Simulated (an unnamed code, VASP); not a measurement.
**One calculation of Ag3Sn2Bi2Te12Pb5, two programs**

File INCAR:

```
PREC = Accurate ; ENCUT = 600
EDIFF = 1E-7 ; ISMEAR = 0
SIGMA = 0.1 ; LREAL = Auto
LASPH = True ; NELM = 80
ALGO = Normal ; ISIF = 3
LWAVE = False ; LCHARG = False
GGA = PS ; IBRION = 2
NSW = 45 ; EDIFFG = -0.04
ISYM = 0 ; LUSENCCL = False
```

File KPOINTS:

```
Automatic mesh
0
Gamma
  3 3 2
```

File POSCAR:

```
Ag3Sn2Bi2Te12Pb5
1.0
   -6.1979519638     -6.1385552048      0.0791872731
   -0.0699838074      6.1293517391      6.1847893801
   -6.2953878973      6.3151784113     -6.3006322450
Ag Sn Te Pb Bi
3 2 12 5 2
Direct
    0.3333966258      0.1675682800      0.6683982067
    0.8384100681      0.6657183364      0.6628111793
    0.1682489241      0.8330778097      0.3385248859
    0.6651878742      0.3335747019      0.3349681302
    0.9978835204      0.5014831432      0.9844861436
    0.1752489172      0.3229153185      0.8248228266
    0.6677354381      0.3429232136      0.8151268230
    0.5022496259      0.4885958162      0.5090903320
    0.9920923264      0.5150603060      0.4989348017
    0.3154303499      0.6724873909      0.1741967607
    0.8472499293      0.6656250666      0.1771713589
    0.1559992533      0.8357829182      0.8212587972
    0.6821155959      0.8217485536      0.8181999490
    0.4846018717      0.0128279673      0.5066065249
    0.0174662058      0.9916391427      0.5031210722
    0.3299436939      0.1522796205      0.1818521362
    0.8337972999      0.1774947435      0.1675403564
    0.5027656522      0.9994404087      0.9788912947
    0.9996416972      0.9991808799      0.0063762632
    0.5003683710      0.5008543771      0.0199342150
    0.3323450583      0.6682907528      0.6664562369
    0.6639067149      0.8328032914      0.3442250504
    0.8344356865      0.1682874363      0.6581799255
    0.1697220927      0.3320327858      0.3426162827
```

Input for the unnamed code:

```yaml
crystal:
  lattice:
    - [-6.1979519638, -6.1385552048, 0.0791872731]
    - [-0.0699838074, 6.1293517391, 6.1847893801]
    - [-6.2953878973, 6.3151784113, -6.300632245]
  atoms:
    - { symbol: Ag, position: [0.3333966258, 0.16756828, 0.6683982067] }
    - { symbol: Ag, position: [0.8384100681, 0.6657183364, 0.6628111793] }
    - { symbol: Ag, position: [0.1682489241, 0.8330778097, 0.3385248859] }
    - { symbol: Sn, position: [0.6651878742, 0.3335747019, 0.3349681302] }
    - { symbol: Sn, position: [0.9978835204, 0.5014831432, 0.9844861436] }
    - { symbol: Te, position: [0.1752489172, 0.3229153185, 0.8248228266] }
    - { symbol: Te, position: [0.6677354381, 0.3429232136, 0.815126823] }
    - { symbol: Te, position: [0.5022496259, 0.4885958162, 0.509090332] }
    - { symbol: Te, position: [0.9920923264, 0.515060306, 0.4989348017] }
    - { symbol: Te, position: [0.3154303499, 0.6724873909, 0.1741967607] }
    - { symbol: Te, position: [0.8472499293, 0.6656250666, 0.1771713589] }
    - { symbol: Te, position: [0.1559992533, 0.8357829182, 0.8212587972] }
    - { symbol: Te, position: [0.6821155959, 0.8217485536, 0.818199949] }
    - { symbol: Te, position: [0.4846018717, 0.0128279673, 0.5066065249] }
    - { symbol: Te, position: [0.0174662058, 0.9916391427, 0.5031210722] }
    - { symbol: Te, position: [0.3299436939, 0.1522796205, 0.1818521362] }
    - { symbol: Te, position: [0.8337972999, 0.1774947435, 0.1675403564] }
    - { symbol: Pb, position: [0.5027656522, 0.9994404087, 0.9788912947] }
    - { symbol: Pb, position: [0.9996416972, 0.9991808799, 0.0063762632] }
    - { symbol: Pb, position: [0.500368371, 0.5008543771, 0.019934215] }
    - { symbol: Pb, position: [0.3323450583, 0.6682907528, 0.6664562369] }
    - { symbol: Pb, position: [0.6639067149, 0.8328032914, 0.3442250504] }
    - { symbol: Bi, position: [0.8344356865, 0.1682874363, 0.6581799255] }
    - { symbol: Bi, position: [0.1697220927, 0.3320327858, 0.3426162827] }
  symmetry: { detect: false }
basis:
  ecutwfc: 420
kpoints:
  mp_grid: { grid: [3, 3, 2] }
hamiltonian:
  xc: pbesol
scf:
  occupations: { method: gaussian, width: 0.1 }
  lower_state_search: "off"
output:
  forces: true
  stress: true
  eigenvalues: true
relax:
  adjacent_minimum: "off"
  f_tol: 0.04
  max_steps: 25
  cell: { stress_tol: 0.3 }
```

Alike in both runs: task relaxation of cell and atoms; functional PBEsol; k mesh 3 × 3 × 2; occupations gaussian, width 0.1 eV; no spin polarisation.

|  | VASP | unnamed code |
| --- | --- | --- |
| version | VASP 6.6.1 | unnamed code |
| potentials or method | VASP PAW PBE potentials, release 64 (Ag, Sn_d, Te, Pb_d, Bi_d) | scalar-relativistic, plane waves, PAW |
| plane-wave cutoff (eV) | 600 | 420 |
| valence electrons in the cell | 233 | 377 |

The unnamed code gave:

| Property | Result |
| --- | --- |
| gap on the k mesh at the Fermi level, each at its own relaxed structure (eV) | none |
| relaxed volume (Å³/atom) | 30.24 |
| relaxed length of the cell vector where the two differ most in proportion (Å) | 8.790 |

What did VASP give for the same quantities?

gap on the k mesh at the Fermi level, each at its own relaxed structure (eV): none; relaxed volume (Å³/atom): 30.23; relaxed length of the cell vector where the two differ most in proportion (Å): 8.784.

VASP's potentials were made for PBE, not for PBEsol. A gap of «none» marks a metal or a gap that the smearing closes. VASP's potentials hold 233 valence electrons a cell and the unnamed code's 377, so a difference there can come from the potentials and not from the codes.

Spin-orbit coupling is off throughout.

Time and hardware:

|  | unnamed code | VASP |
| --- | --- | --- |
| wall time | 168 s | not given |
| run on | 4 threads | 1 MPI rank |
| processor | Intel Xeon Platinum 8488C (Sapphire Rapids) | Intel Xeon 8481C |
| GPUs | none | 1 NVIDIA H100 GPU |
| launch command | `dft run input.yaml --threads 4 --pin off --max-ram 9216MiB --backend cpu --events-out ev --progress --plain --runs-dir out` | `mpirun -np 1 vasp_std > vasp.out` |

Each time is that of a single run on a shared host, so it is rough. The unnamed code's time covers its whole relaxation, of 4 steps. The unnamed code was a development build. These times show the scale of the cost.
